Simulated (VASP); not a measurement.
Wanted: the native input for a VASP 6.6.1 run.

```
Task                   : single point
Functional             : LDA
Potentials or basis    : VASP PAW LDA potentials, release 64 (Pt)
Cutoff                 : 500 eV
k mesh                 : 16 × 16 × 16
Occupations            : fermi-dirac, width 0.15 eV
Spin                   : no spin polarisation
Dipole correction      : no
Further INCAR settings : ALGO = Normal; EDIFF = 1e-06; NBANDS = 11
```

The structure of Pt lies in POSCAR:

```
Pt
1.0
    0.0000000000      1.9484567945      1.9484567945
    1.9484567945      0.0000000000      1.9484567945
    1.9484567945      1.9484567945      0.0000000000
Pt
1
Direct
    0.0000000000      0.0000000000      0.0000000000
```

These files were run (other wordings do the same):

INCAR

```
PREC     = Accurate       # precision mode
ENCUT    = 500            # plane-wave cutoff, eV
EDIFF    = 1E-6           # SCF threshold, eV
ISMEAR   = -1             # smearing method
SIGMA    = 0.15           # smearing width, eV
LREAL    = False          # projectors in reciprocal space
LASPH    = True           # aspherical terms in the spheres
NELM     = 120            # most SCF steps
ALGO     = Normal         # electronic algorithm
ISIF     = 2              # what is computed and relaxed
LWAVE    = False          # write WAVECAR
LCHARG   = False          # write CHGCAR
GGA      = CA             # functional
NBANDS   = 11             # bands
GGA_COMPAT= False
```

KPOINTS

```
regular mesh
0
Gamma
  16 16 16
```

Potentials or basis: VASP PAW LDA potentials, release 64 (Pt).

Launch:

```sh
$ cat potpaw_LDA.64/Pt/POTCAR > POTCAR
$ mpirun -np 1 vasp_std > vasp.out
```

Results of the run:

| Quantity | Value |
| --- | --- |
| Pressure | 0.8 GPa |
| Band gap on the k mesh | zero (bands 5 and 6 overlap by 2.30 eV) |

Caveat: spin-orbit coupling is left out, which moves the levels of the heavy elements.

It took 16 s on 1 thread of Intel Xeon 8481C (shared host), peak memory 0.14 GiB.
